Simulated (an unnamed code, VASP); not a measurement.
# Two plane-wave programs on Si16B

```
Si B
1.0
     0.00000    5.43000    5.43000
     5.43000    0.00000    5.43000
     5.43000    5.43000    0.00000
Si B
16 1
Direct
  0.99176 0.99856 0.01858
  0.12707 0.13773 0.11636
  0.99038 0.00878 0.49026
  0.12444 0.11298 0.63650
  0.99347 0.51071 0.99442
  0.12482 0.62491 0.12330
  0.99057 0.49709 0.50037
  0.12633 0.62640 0.61999
  0.49887 0.00737 0.99634
  0.61959 0.12773 0.12783
  0.49962 0.99933 0.50044
  0.61722 0.13114 0.62370
  0.49718 0.50060 0.99957
  0.61891 0.63303 0.11974
  0.49817 0.50407 0.49406
  0.61657 0.62658 0.62629
  0.94282 0.82525 0.38757
```

Alike in both runs: functional PBE; dispersion D3(BJ); k mesh 2 × 2 × 2; occupations fermi-dirac, width 0.05 eV; collinear spin.

The unnamed code relaxed the structure, and its values are those at the end. VASP's run is a single point on that final structure, the one shown.

```csv
,VASP,unnamed code
version,VASP 6.6.1,unnamed code
potentials or method,"VASP PAW PBE potentials, release 64 (Si, B)","scalar-relativistic, plane waves, PAW"
plane-wave cutoff (eV),520,420
valence electrons in the cell,67,67
```

```csv
,VASP,unnamed code,unnamed code less VASP
rms of the force components (eV/Å),0.030,0.030,-0.0002
net moment per atom (μB),0.00,0.00,0.000
```

The unnamed code's warnings: filled band counts differ across k points, seeded moment not kept.

The k mesh is coarse, so the values compare programs but aren't converged.

Time and hardware:

- unnamed code: 168 s of wall time on 1 thread of an Arm Neoverse V2, started by `dft run input.yaml --threads 1 --pin off --max-ram 3072MiB --backend cpu --events-out ev --progress --plain --runs-dir out`.

Each time is that of a single run on a shared host, so it is rough. The unnamed code's time covers its whole relaxation, of 12 steps. The unnamed code was a development build.
